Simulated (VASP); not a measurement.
Here is a VASP 6.6.1 calculation.

INCAR

```
SYSTEM = MnO
ALGO     = Normal         ! electronic algorithm
EDIFF    = 1E-6           ! SCF threshold, eV
ENCUT    = 600            ! plane-wave cutoff, eV
GGA      = PE             ! functional
GGA_COMPAT= .FALSE.      
ISIF     = 2              ! what is computed and relaxed
ISMEAR   = 0              ! smearing method
LASPH    = .TRUE.         ! aspherical terms in the spheres
LCHARG   = .FALSE.        ! write CHGCAR
LREAL    = .FALSE.        ! projectors in reciprocal space
LWAVE    = .FALSE.        ! write WAVECAR
NBANDS   = 16             ! bands
NELM     = 120            ! most SCF steps
PREC     = Accurate       ! precision mode
SIGMA    = 0.1            ! smearing width, eV
```

File KPOINTS:

```
k-points
0
G
  8 8 8
  0 0 0
```

POSCAR

```
MnO
1.0
    0.0000000000      2.2230000000      2.2230000000
    2.2230000000      0.0000000000      2.2230000000
    2.2230000000      2.2230000000      0.0000000000
Mn O
1 1
Direct
    0.0000000000      0.0000000000      0.0000000000
    0.5000000000      0.5000000000      0.5000000000
```

Potentials or basis: VASP PAW PBE potentials, release 64 (Mn_pv, O).

Run with:

```sh
$ cat potpaw_PBE.64/Mn_pv/POTCAR potpaw_PBE.64/O/POTCAR > POTCAR
$ mpirun -np 1 vasp_std > vasp.out
```

Question: What does it give for the band gap on the k mesh?

Answer: Zero (an odd number of electrons rules out a gap without spin polarisation).

Question: What does it give for the pressure?

Answer: -33.9 GPa.

Caveat: the cell stands under tension; an odd number of electrons without spin polarisation forces a metal; a magnetic or distorted state may lie lower; the run has no spin polarisation; semilocal functionals often make such compounds metallic where correlation or magnetic order opens a gap, which also shifts bond lengths. With open d or f shells a metallic result of PBE can be an artefact of self-interaction; +U or a hybrid may open a gap.

Cost: the PBE single point behind this (2 atoms in its input) took 14 s of wall time on one MPI rank of Intel Xeon 8481C. The host was shared, so the time is rough.
